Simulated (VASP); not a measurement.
# MoSO in VASP: single point with HSE06

Aim: the single point of MoSO with HSE06.

Everything below comes from runs of VASP 6.6.1. Logs are shortened: lines on timing, memory, paths and dates and some standing lists are left out, and cuts for length are marked.

## (1) The cell of the first run

The cell holds a slab with vacuum, 3 atoms: a = 2.991 Å, b = 2.991 Å, c = 29.952 Å, α = 90.00°, β = 90.00°, γ = 120.00°.

## (2) Single point, HSE06

POSCAR

```
MoSO
1.0
    2.9908225305      0.0000000000      0.0000000000
   -1.4954112653      2.5901282897      0.0000000000
    0.0000000000      0.0000000000     29.9523716032
Mo O S
1 1 1
Direct
    0.3333333333      0.6666666667      0.3058259066
    0.6666666667      0.3333333333      0.3438353496
    0.6666666667      0.3333333333      0.2517698678
```

INCAR.step1

```
SYSTEM = MoSO
PREC = Accurate
ENCUT = 520
EDIFF = 1E-5
ISMEAR = 0
SIGMA = 0.01
LREAL = .FALSE.
LASPH = .TRUE.
NELM = 120
ALGO = Normal
ISIF = 2
LWAVE = .TRUE.
LCHARG = .FALSE.
LDIPOL = .TRUE.
IDIPOL = 3
DIPOL = 0.5 0.5 0.300
NBANDS = 20
GGA = PE
GGA_COMPAT = .FALSE.
NELMDL = -8
```

INCAR.step2

```
SYSTEM = MoSO
PREC = Accurate
ENCUT = 520
EDIFF = 1E-6
ISMEAR = 0
SIGMA = 0.01
LREAL = .FALSE.
LASPH = .TRUE.
NELM = 120
ALGO = Normal
ISIF = 2
LWAVE = .FALSE.
LCHARG = .FALSE.
LDIPOL = .TRUE.
IDIPOL = 3
DIPOL = 0.5 0.5 0.300
GGA = PE
LHFCALC = .TRUE.
HFSCREEN = 0.2079
PRECFOCK = Normal
NBANDS = 20
ISTART = 1
GGA_COMPAT = .FALSE.
```

KPOINTS

```
Automatic mesh
0
G
  6 6 1
  0 0 0
```

Potentials or basis: VASP PAW PBE potentials, release 64 (Mo_sv, O, S).

Run with:

```console
cat potpaw_PBE.64/Mo_sv/POTCAR potpaw_PBE.64/O/POTCAR potpaw_PBE.64/S/POTCAR > POTCAR
cp INCAR.step1 INCAR
mpirun -np 1 vasp_std > vasp.out
cp INCAR.step2 INCAR
mpirun -np 1 vasp_std > vasp.out
```

OUTCAR:

```text
SYSTEM = MoSO
   PREC = Accurate
   ENCUT = 520
   EDIFF = 1E-6
   ISMEAR = 0
   LREAL = .FALSE.
   LASPH = .TRUE.
   NELM = 120
   ISIF = 2
   GGA = PE
   LHFCALC = .TRUE.
   HFSCREEN = 0.2079
   PRECFOCK = Normal
   ISTART = 1

 ion  position               nearest neighbor table
   1  0.333  0.667  0.306-   2 2.07   2 2.07   2 2.07   3 2.37   3 2.37   3 2.37
   2  0.667  0.333  0.344-   1 2.07   1 2.07   1 2.07
   3  0.667  0.333  0.252-   1 2.37   1 2.37   1 2.37

  LATTYP: Found a hexagonal cell.
 ALAT       =     2.9908225305
 C/A-ratio  =    10.0147605877

  Lattice vectors:

 A1 = (   2.9908225305,   0.0000000000,   0.0000000000)
 A2 = (  -1.4954112653,   2.5901282897,   0.0000000000)
 A3 = (   0.0000000000,   0.0000000000,  29.9523716032)

Analysis of symmetry for initial positions (statically):
=====================================================================
 Subroutine PRICEL returns:
 Original cell was already a primitive cell.

 Routine SETGRP: Setting up the symmetry group for a
 hexagonal supercell.

 Subroutine GETGRP returns: Found  6 space group operations
 (whereof  6 operations were pure point group operations)
 out of a pool of 24 trial point group operations.

The static configuration has the point symmetry C_3v.

Analysis of symmetry for dynamics (positions and initial velocities):
=====================================================================
 Subroutine PRICEL returns:
 Original cell was already a primitive cell.

 Routine SETGRP: Setting up the symmetry group for a
 hexagonal supercell.

 Subroutine GETGRP returns: Found  6 space group operations
 (whereof  6 operations were pure point group operations)
 out of a pool of 24 trial point group operations.

The dynamic configuration has the point symmetry C_3v.

 Subroutine INISYM returns: Found  6 space group operations
 (whereof  6 operations are pure point group operations),
 and found     1 'primitive' translations

----------------------------------------------------------------------------------------

                                     Primitive cell

  volume of cell :     232.0295

  direct lattice vectors                    reciprocal lattice vectors
[... 78 lines left out ...]
   ISYM   =      3    0-nonsym 1-usesym 2-fastsym
   POTIM  = 0.5000    time-step for ionic-motion
   TEBEG  =    0.0;   TEEND  =   0.0 temperature during run
   PSTRESS=    0.0 pullay stress
   NELECT =      26.0000    total number of electrons
   NUPDOWN=      -1.0000    fix difference up-down
   EMIN   =  10.00;   EMAX   =-10.00  energy-range for DOS
   EFERMI =   0.00;   METHOD = LEGACY
   ISMEAR =     0;   SIGMA  =   0.01  broadening in eV -4-tet -1-fermi 0-gaus
   EFERMI_NEDOS =   21; number of points for ismear=-14 and -15
   IALGO  =     38    algorithm
   IMIX   =      1    mixing-type and parameters
     AMIX     =   0.40;   BMIX     =  1.00
     AMIX_MAG =   1.60;   BMIX_MAG =  1.00
  volume/ion in A,a.u.               =      77.34       521.94
  Fermi-wavevector in a.u.,A,eV,Ry     =   0.789257  1.491479  8.475423  0.622926
  Thomas-Fermi vector in A             =   1.894362
   LORBIT       =      0    0 simple, 1 ext, 2 COOP (PROOUT), +10 PAW based schemes
   GGA     = PE    functional components
   LHFCALC =     T    Hartree Fock is set to
   PRECFOCK=normal    Normal, Fast or Accurate (Low or Medium for compatibility)
   ENCUT4O =  -1.0   cutoff for four orbital integrals eV
   NKREDX  =     1    reduce k-point grid by
   NKREDY  =     1    reduce k-point grid by
   NKREDZ  =     1    reduce k-point grid by
   AEXX    =    0.2500 exact exchange contribution
   HFSCREEN=    0.2079 screening length (either q_TF or 0.3 A-1)
   HFSCREENC=   0.2079 screening length for correlation (either q_TF or 0.3 A-1)
   ENCUTFOCK=  -1.0 apply spherical cutoff to Coloumb kernel
   IVDW    =     0    specifies the selected vdW correction
   LEPSILON=     F    determine dielectric tensor
   LRPA    =     F    only Hartree local field effects (RPA)
 non-spin polarized calculation
 Gauss-broadening in eV      SIGMA  =   0.01
  energy-cutoff  :      520.00
  volume of cell :      232.03
 maximum number of plane-waves:      6327
 NGX is ok and might be reduce to    24
  NGX = 18; NGY = 18; NGZ =180

 number of electron      26.0000003 magnetization

 dipolmoment           0.000000      0.000000      0.077497 electrons x Angstroem

 Free energy of the ion-electron system (eV)
  ---------------------------------------------------
  ext. energy  EPLUGINS =         0.00000000
  ---------------------------------------------------
  free energy    TOTEN  =       -29.04568549 eV

  energy without entropy =      -29.04568549  energy(sigma->0) =      -29.04568549

 E-fermi :  -3.6914     XC(G=0):  -2.0466

 val. band max:       -3.8280434597   @ k =   0.0000   0.0000   0.0000
 cond. band min:      -2.2073017484   @ k =   0.3333   0.3333   0.0000
 fundamental gap:      1.6207417113
 Fermi energy:        -3.6914475550

 k-point     1 :       0.0000    0.0000    0.0000
  band No.  band energies     occupation
      1     -69.7682      2.00000
      2     -42.5204      2.00000
      3     -42.0639      2.00000
      4     -42.0639      2.00000
      5     -24.9022      2.00000
      6     -20.2396      2.00000
[... 150 lines left out ...]
     19       6.5417      0.00000
     20       7.9539      0.00000

------------------------ aborting loop because EDIFF is reached ----------------------------------------

 vacuum level on the upper side and lower side of the slab       (xc-potential included)         0.891        -0.887

  FORCE on cell =-STRESS in cart. coord.  units (eV):
  Direction    XX          YY          ZZ          XY          YZ          ZX
  --------------------------------------------------------------------------------------
  -------------------------------------------------------------------------------------
  Total       -1.2578178     -1.2578178     -1.1164381      0.0000000      0.0000000     -0.0000000
  in kB       -8.6853071     -8.6853071     -7.7090721      0.0000000      0.0000000     -0.0000000
  external PRESSURE =      -8.3598955 kB  Pullay stress =       0.0000000 kB

 VOLUME and BASIS-vectors are now :
 -----------------------------------------------------------------------------
  energy-cutoff  :      520.00
  volume of cell :      232.03
      direct lattice vectors                 reciprocal lattice vectors
     2.990822531  0.000000000  0.000000000     0.334356181  0.193040631  0.000000000
    -1.495411265  2.590128290  0.000000000     0.000000000  0.386081262  0.000000000
     0.000000000  0.000000000 29.952371603     0.000000000  0.000000000  0.033386338

 POSITION                                       TOTAL-FORCE (eV/Angst)
 -----------------------------------------------------------------------------------
     -0.00000      1.72675      9.16021         0.000000     -0.000000     -0.060163
      1.49541      0.86338     10.29868        -0.000000      0.000000     -0.343246
      1.49541      0.86338      7.54110         0.000000     -0.000000      0.403409
 -----------------------------------------------------------------------------------
    total drift:                                0.000000      0.000000      0.001502

  FREE ENERGIE OF THE ION-ELECTRON SYSTEM (eV)
  ---------------------------------------------------
  free  energy   TOTEN  =       -29.0456854866 eV

  energy  without entropy=      -29.0456854866  energy(sigma->0) =      -29.04568549

 vacuum level on the upper side and lower side of the slab         3.356         1.544
```

OUTCAR.step1:

```text
SYSTEM = MoSO
   PREC = Accurate
   ENCUT = 520
   EDIFF = 1E-5
   ISMEAR = 0
   LREAL = .FALSE.
   LASPH = .TRUE.
[... 375 lines left out ...]
      1.49541      0.86338     10.29868        -0.000000      0.000000      0.333084
      1.49541      0.86338      7.54110         0.000000      0.000000     -0.265992
 -----------------------------------------------------------------------------------
    total drift:                               -0.000000      0.000000      0.000219

  FREE ENERGIE OF THE ION-ELECTRON SYSTEM (eV)
  ---------------------------------------------------
  free  energy   TOTEN  =       -23.9466167383 eV

  energy  without entropy=      -23.9466167383  energy(sigma->0) =      -23.94661674

 vacuum level on the upper side and lower side of the slab         2.913         1.126
```

OSZICAR.step1:

```text
N       E                     dE             d eps       ncg     rms          rms(c)
DAV:   1     0.173263240686E+03    0.17326E+03   -0.13364E+04   384   0.995E+02
DAV:   2    -0.105597146141E+02   -0.18382E+03   -0.17579E+03   388   0.235E+02
DAV:   3    -0.270450036112E+02   -0.16485E+02   -0.16376E+02   392   0.660E+01
DAV:   4    -0.272594855123E+02   -0.21448E+00   -0.21321E+00   372   0.778E+00
DAV:   5    -0.272619048285E+02   -0.24193E-02   -0.24185E-02   368   0.840E-01
DAV:   6    -0.272619743821E+02   -0.69554E-04   -0.69552E-04   384   0.128E-01
DAV:   7    -0.272619772904E+02   -0.29083E-05   -0.29083E-05   356   0.218E-02
DAV:   8    -0.272619774080E+02   -0.11760E-06   -0.11759E-06   272   0.432E-03    0.302E+01
DAV:   9    -0.246299256102E+02    0.26321E+01   -0.23472E+01   328   0.345E+01    0.927E+00
DAV:  10    -0.242898019142E+02    0.34012E+00   -0.10072E+01   316   0.201E+01    0.862E+00
DAV:  11    -0.239530207227E+02    0.33678E+00   -0.18699E+00   316   0.944E+00    0.120E+00
DAV:  12    -0.239506013088E+02    0.24194E-02   -0.95290E-02   332   0.203E+00    0.766E-01
DAV:  13    -0.239479302867E+02    0.26710E-02   -0.21578E-02   332   0.102E+00    0.468E-01
DAV:  14    -0.239468494452E+02    0.10808E-02   -0.96068E-03   348   0.612E-01    0.142E-01
DAV:  15    -0.239466188102E+02    0.23063E-03   -0.10834E-03   336   0.227E-01    0.544E-02
DAV:  16    -0.239466144721E+02    0.43381E-05   -0.10885E-04   368   0.650E-02    0.282E-02
DAV:  17    -0.239466167383E+02   -0.22662E-05   -0.63676E-05   348   0.370E-02
   1 F= -.23946617E+02 E0= -.23946617E+02  d E =-.198084-173
```

Run time: 61 min. Hardware: 1 thread of Intel Xeon 8259CL, shared host; peak memory 0.52 GiB.

What came out:

```yaml
Free_energy: -29.0457 eV
Largest_force: 0.403 eV/Å
Band_gap_on_the_k_mesh: 1.62 eV (least direct gap 2.72 eV)
```

Forces in eV/Å, atoms in the order of the input:
```
Mo   0.000  0.000 -0.060
O    0.000  0.000 -0.343
S    0.000  0.000  0.403
```

Levels at points of the mesh, in eV from the valence-band top:
```tsv
k point	band 9	band 10	band 11	band 12	band 13	band 14	band 15	band 16	band 17	band 18
(0.00, 0.00, 0.00)	-5.69	-3.73	-2.48	-2.48	0.00	2.90	2.90	3.49	3.49	4.80
(0.50, 0.00, 0.00)	-5.63	-5.57	-3.27	-2.47	-1.31	2.71	2.88	4.19	5.12	7.69
```

Caveat: the PAW data sets were made with another functional, which shifts forces and pressure a little.
